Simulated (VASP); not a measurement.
# CdSb2O4 (P6/mmm) in VASP: single point with PBE

Aim: the single point of CdSb2O4 with PBE.

Program: VASP 6.6.1. These are calculated values, not measurements. Logs are shortened: lines on timing, memory, paths and dates and some standing lists are left out, and cuts for length are marked.

## Step 1: The cell of the first run

It takes space group P6/mmm (No. 191, hexagonal). The conventional cell has a = 5.897 Å, b = 5.897 Å, c = 5.507 Å, α = 90.00°, β = 90.00°, γ = 120.00°. Cd (site symmetry 6/mmm) has 6 Sb at 3.40 Å and 12 O at 3.99 Å within 4.5 Å. Within 2.8 Å of Sb (site symmetry -6m2) lie 2 O at 2.08 Å. Within 1.8 Å of O (site symmetry 3m) lie 1 O at 1.35 Å.

The cell was generated, and may not be a known phase.

## Step 2: Single point, PBE

Input file INCAR:

```
PREC = Accurate
ENCUT = 600
EDIFF = 1E-6
ISMEAR = 0
SIGMA = 0.15
LREAL = F
LASPH = T
NELM = 120
ALGO = Normal
ISIF = 2
LWAVE = F
LCHARG = T
GGA = PE
LELF = T
LVHAR = T
NBANDS = 32
GGA_COMPAT = F
```

Input file KPOINTS:

```
Automatic mesh
0
Gamma
  3 3 3
```

Input file POSCAR:

```
CdSb2O4
1.0
    5.8970011954      0.0000000029      0.0000000000
   -2.9485006002      5.1069528399      0.0000000000
    0.0000000000      0.0000000000      5.5073715936
Cd Sb O
1 2 4
Direct
    0.0000000000      0.0000000000      0.5000000000
    0.3333333333      0.6666666667      0.5000000000
    0.6666666667      0.3333333333      0.5000000000
    0.3333333333      0.6666666667      0.8776147452
    0.6666666667      0.3333333333      0.8776147452
    0.6666666667      0.3333333333      0.1223852548
    0.3333333333      0.6666666667      0.1223852548
```

Potentials or basis: VASP PAW PBE potentials, release 64 (Cd, Sb, O).

On the command line:

```console
$ cat potpaw_PBE.64/Cd/POTCAR potpaw_PBE.64/Sb/POTCAR potpaw_PBE.64/O/POTCAR > POTCAR
$ mpirun -np 1 vasp_std > vasp.out
```

OUTCAR:

```text
PREC = Accurate
   ENCUT = 600
   EDIFF = 1E-6
   ISMEAR = 0
   LREAL = F
   LASPH = T
   NELM = 120
   ISIF = 2
   GGA = PE

 ion  position               nearest neighbor table
   1  0.000  0.000  0.500-   2 3.40   3 3.40   2 3.40   3 3.40   3 3.40   2 3.40
   2  0.333  0.667  0.500-   4 2.08   7 2.08   3 3.40   1 3.40   3 3.40   1 3.40   1 3.40   3 3.40

   3  0.667  0.333  0.500-   5 2.08   6 2.08   2 3.40   1 3.40   2 3.40   1 3.40   1 3.40   2 3.40

   4  0.333  0.667  0.878-   7 1.35   2 2.08
   5  0.667  0.333  0.878-   6 1.35   3 2.08
   6  0.667  0.333  0.122-   5 1.35   3 2.08
   7  0.333  0.667  0.122-   4 1.35   2 2.08

  LATTYP: Found a hexagonal cell.
 ALAT       =     5.8970011954
 C/A-ratio  =     0.9339275016

  Lattice vectors:

 A1 = (   5.8970011954,   0.0000000029,   0.0000000000)
 A2 = (  -2.9485006002,   5.1069528399,   0.0000000000)
 A3 = (   0.0000000000,   0.0000000000,   5.5073715936)

Analysis of symmetry for initial positions (statically):
=====================================================================
 Subroutine PRICEL returns:
 Original cell was already a primitive cell.

 Routine SETGRP: Setting up the symmetry group for a
 hexagonal supercell.

 Subroutine GETGRP returns: Found 24 space group operations
 (whereof 24 operations were pure point group operations)
 out of a pool of 24 trial point group operations.

The static configuration has the point symmetry D_6h.

Analysis of symmetry for dynamics (positions and initial velocities):
=====================================================================
 Subroutine PRICEL returns:
 Original cell was already a primitive cell.

 Routine SETGRP: Setting up the symmetry group for a
 hexagonal supercell.

 Subroutine GETGRP returns: Found 24 space group operations
 (whereof 24 operations were pure point group operations)
 out of a pool of 24 trial point group operations.

The dynamic configuration has the point symmetry D_6h.

 Subroutine INISYM returns: Found 24 space group operations
 (whereof 24 operations are pure point group operations),
 and found     1 'primitive' translations

----------------------------------------------------------------------------------------

                                     Primitive cell

  volume of cell :     165.8584

  direct lattice vectors                    reciprocal lattice vectors
     5.897001195  0.000000003  0.000000000     0.169577717  0.097905741  0.000000000
    -2.948500600  5.106952840  0.000000000    -0.000000000  0.195811481  0.000000000
     0.000000000  0.000000000  5.507371594     0.000000000  0.000000000  0.181574819

  length of vectors
     5.897001195  5.897001195  5.507371594     0.195811481  0.195811481  0.181574819

  position of ions in fractional coordinates (direct lattice)
     0.000000000  0.000000000  0.500000000
     0.333333333  0.666666667  0.500000000
     0.666666667  0.333333333  0.500000000
     0.333333333  0.666666667  0.877614745
     0.666666667  0.333333333  0.877614745
     0.666666667  0.333333333  0.122385255
     0.333333333  0.666666667  0.122385255

  ion indices of the primitive-cell ions
   primitive index   ion index
                 1           1
                 2           2
                 3           3
                 4           4
                 5           5
                 6           6
                 7           7

----------------------------------------------------------------------------------------

 KPOINTS: Automatic mesh

Automatic generation of k-mesh.
 Grid dimensions read from file:
 generate k-points for:    3    3    3

 Generating k-lattice:

  Cartesian coordinates                     Fractional coordinates (reciprocal lattice)
     0.056525906  0.032635247  0.000000000     0.333333333  0.000000000  0.000000000
    -0.000000000  0.065270494  0.000000000     0.000000000  0.333333333  0.000000000
     0.000000000  0.000000000  0.060524940     0.000000000  0.000000000  0.333333333

  Length of vectors
     0.065270494  0.065270494  0.060524940

  Shift w.r.t. Gamma in fractional coordinates (k-lattice)
     0.000000000  0.000000000  0.000000000

 Subroutine IBZKPT returns following result:
 ===========================================

 Found      6 irreducible k-points:

 Following reciprocal coordinates:
            Coordinates               Weight
  0.000000  0.000000  0.000000      1.000000
  0.333333  0.000000  0.000000      6.000000
  0.333333  0.333333  0.000000      2.000000
  0.000000  0.000000  0.333333      2.000000
  0.333333  0.000000  0.333333     12.000000
  0.333333  0.333333  0.333333      4.000000
   k-points           NKPTS =      6   k-points in BZ     NKDIM =      6   number of bands    NBANDS=     32
   number of dos      NEDOS =    301   number of ions     NIONS =      7
   total plane-waves  NPLWV = 110592
   dimension x,y,z NGX =    48 NGY =   48 NGZ =   48
   dimension x,y,z NGXF=    96 NGYF=   96 NGZF=   96
   ions per type =               1   2   4
   NGX,Y,Z   is equivalent  to a cutoff of  13.53, 13.53, 14.49 a.u.
   NGXF,Y,Z  is equivalent  to a cutoff of  27.06, 27.06, 28.98 a.u.
 SYSTEM =  unknown system
   PREC   = accura    normal or accurate (medium, high low for compatibility)
   ISTART =      0    job   : 0-new  1-cont  2-samecut
   ICHARG =      2    charge: 1-file 2-atom 10-const
   ISPIN  =      1    spin polarized calculation?
   LNONCOLLINEAR =      F non collinear calculations
   LSORBIT =      F    spin-orbit coupling
   LASPH  =      T    aspherical Exc in radial PAW
   ENCUT  =  600.0 eV  44.10 Ry    6.64 a.u.  11.78 11.78 11.00*2*pi/ulx,y,z
   NELM   =    120;   NELMIN=  2; NELMDL= -5     # of ELM steps
   EDIFF  = 0.1E-05   stopping-criterion for ELM
   LREAL  =      F    real-space projection
   EDIFFG = 0.1E-04   stopping-criterion for IOM
   NSW    =      0    number of steps for IOM
   IBRION =     -1    ionic relax: 0-MD 1-quasi-New 2-CG
   NFREE  =      0    steps in history (QN), initial steepest desc. (CG)
   ISIF   =      2    stress and relaxation
   ISYM   =      2    0-nonsym 1-usesym 2-fastsym
   POTIM  = 0.5000    time-step for ionic-motion
   TEBEG  =    0.0;   TEEND  =   0.0 temperature during run
   PSTRESS=    0.0 pullay stress
   NELECT =      46.0000    total number of electrons
   NUPDOWN=      -1.0000    fix difference up-down
   EMIN   =  10.00;   EMAX   =-10.00  energy-range for DOS
   EFERMI =   0.00;   METHOD = LEGACY
   ISMEAR =     0;   SIGMA  =   0.15  broadening in eV -4-tet -1-fermi 0-gaus
   EFERMI_NEDOS =   21; number of points for ismear=-14 and -15
   IALGO  =     38    algorithm
   IMIX   =      4    mixing-type and parameters
     AMIX     =   0.40;   BMIX     =  1.00
     AMIX_MAG =   1.60;   BMIX_MAG =  1.00
  volume/ion in A,a.u.               =      23.69       159.90
  Fermi-wavevector in a.u.,A,eV,Ry     =   1.067616  2.017501 15.507966  1.139803
  Thomas-Fermi vector in A             =   2.203238
   LORBIT       =      0    0 simple, 1 ext, 2 COOP (PROOUT), +10 PAW based schemes
   GGA     = PE    functional components
   LHFCALC =     F    Hartree Fock is set to
   AEXX    =    0.0000 exact exchange contribution
   IVDW    =     0    specifies the selected vdW correction
   LEPSILON=     F    determine dielectric tensor
   LRPA    =     F    only Hartree local field effects (RPA)
 non-spin polarized calculation
 Gauss-broadening in eV      SIGMA  =   0.15
  energy-cutoff  :      600.00
  volume of cell :      165.86
 maximum number of plane-waves:      5578
 NGX is ok and might be reduce to    48

 number of electron      45.9999997 magnetization

 Free energy of the ion-electron system (eV)
  ---------------------------------------------------
  ext. energy  EPLUGINS =         0.00000000
  ---------------------------------------------------
  free energy    TOTEN  =       -27.32854614 eV

  energy without entropy =      -27.27528507  energy(sigma->0) =      -27.30191560

 E-fermi :   1.9749     XC(G=0):  -8.1306

 val. band max:        1.9510725115   @ k =   0.3333   0.0000   0.0000
 cond. band min:       2.1543328506   @ k =   0.0000   0.0000   0.3333
 fundamental gap:      0.2032603391
 Fermi energy:         1.9749439146

 k-point     1 :       0.0000    0.0000    0.0000
  band No.  band energies     occupation
      1     -21.4292      2.00000
      2     -21.3400      2.00000
      3     -13.9055      2.00000
      4     -13.7607      2.00000
      5      -9.7974      2.00000
      6      -8.5780      2.00000
[... 24 lines left out ...]
     31       8.8102      0.00000
     32       8.8102      0.00000

 k-point     2 :       0.3333    0.0000    0.0000
  band No.  band energies     occupation
      1     -21.4104      2.00000
      2     -21.3589      2.00000
      3     -13.8751      2.00000
      4     -13.7915      2.00000
      5      -9.5463      2.00000
      6      -8.8786      2.00000
[... 24 lines left out ...]
     31       7.1959      0.00000
     32       8.7625      0.00000

 k-point     3 :       0.3333    0.3333    0.0000
  band No.  band energies     occupation
      1     -21.3847      2.00000
      2     -21.3847      2.00000
      3     -13.8334      2.00000
      4     -13.8334      2.00000
      5      -9.2167      2.00000
      6      -9.2167      2.00000
[... 24 lines left out ...]
     31       7.7015      0.00000
     32       9.1373      0.00000

 k-point     4 :       0.0000    0.0000    0.3333
  band No.  band energies     occupation
      1     -21.4297      2.00000
      2     -21.3445      2.00000
      3     -14.1481      2.00000
      4     -13.8841      2.00000
      5      -8.4751      2.00000
      6      -7.6107      2.00000
[... 24 lines left out ...]
     31       9.1058      0.00000
     32       9.3573      0.00000

 k-point     5 :       0.3333    0.0000    0.3333
  band No.  band energies     occupation
      1     -21.4117      2.00000
      2     -21.3626      2.00000
      3     -14.0903      2.00000
      4     -13.9391      2.00000
      5      -8.2748      2.00000
      6      -7.8082      2.00000
[... 24 lines left out ...]
     31       7.3923      0.00000
     32       8.5000      0.00000

 k-point     6 :       0.3333    0.3333    0.3333
  band No.  band energies     occupation
      1     -21.3872      2.00000
      2     -21.3872      2.00000
      3     -14.0139      2.00000
      4     -14.0139      2.00000
      5      -8.0339      2.00000
      6      -8.0339      2.00000
[... 24 lines left out ...]
     31       7.9593      0.00000
     32       8.5024      0.00000

------------------------ aborting loop because EDIFF is reached ----------------------------------------

  FORCE on cell =-STRESS in cart. coord.  units (eV):
  Direction    XX          YY          ZZ          XY          YZ          ZX
  --------------------------------------------------------------------------------------
  -------------------------------------------------------------------------------------
  Total       -0.0798550     -0.0798550      0.0265818     -0.0000000      0.0000000     -0.0000000
  in kB       -0.7713919     -0.7713919      0.2567774     -0.0000000      0.0000000     -0.0000000
  external PRESSURE =      -0.4286688 kB  Pullay stress =       0.0000000 kB

 VOLUME and BASIS-vectors are now :
 -----------------------------------------------------------------------------
  energy-cutoff  :      600.00
  volume of cell :      165.86
      direct lattice vectors                 reciprocal lattice vectors
     5.897001195  0.000000003  0.000000000     0.169577717  0.097905741  0.000000000
    -2.948500600  5.106952840  0.000000000    -0.000000000  0.195811481  0.000000000
     0.000000000  0.000000000  5.507371594     0.000000000  0.000000000  0.181574819

 POSITION                                       TOTAL-FORCE (eV/Angst)
 -----------------------------------------------------------------------------------
      0.00000      0.00000      2.75369        -0.000000      0.000000     -0.000000
     -0.00000      3.40464      2.75369         0.000000     -0.000000     -0.000000
      2.94850      1.70232      2.75369        -0.000000      0.000000     -0.000000
     -0.00000      3.40464      4.83335        -0.000000     -0.000000     -0.288715
      2.94850      1.70232      4.83335         0.000000      0.000000     -0.288715
      2.94850      1.70232      0.67402         0.000000      0.000000      0.288715
     -0.00000      3.40464      0.67402        -0.000000     -0.000000      0.288715
 -----------------------------------------------------------------------------------
    total drift:                               -0.000000      0.000000      0.000000

  FREE ENERGIE OF THE ION-ELECTRON SYSTEM (eV)
  ---------------------------------------------------
  free  energy   TOTEN  =       -27.3285461427 eV

  energy  without entropy=      -27.2752850663  energy(sigma->0) =      -27.30191560
```

Wall time 50 s (1 thread of Intel Xeon 8481C, shared host); peak memory 0.33 GiB.

Results:

| Quantity | Value |
| --- | --- |
| Free energy | -27.3285 eV |
| Pressure | 0.0 GPa |
| Largest force | 0.289 eV/Å |
| Band gap on the k mesh | zero (bands 23 and 24 overlap by 1.29 eV) |

Forces on the atoms (eV/Å):
```
Cd   0.000  0.000  0.000
Sb   0.000  0.000  0.000
Sb   0.000  0.000  0.000
O    0.000  0.000 -0.289
O    0.000  0.000 -0.289
O    0.000  0.000  0.289
O    0.000  0.000  0.289
```

Caveat: the k points lie up to 0.41 Å⁻¹ apart, too coarse for converged energies and pressures of a metal; spin-orbit coupling is left out, which moves the levels of the heavy elements.

The gap in the log of VASP goes by the Fermi energy; the results here count the filled bands.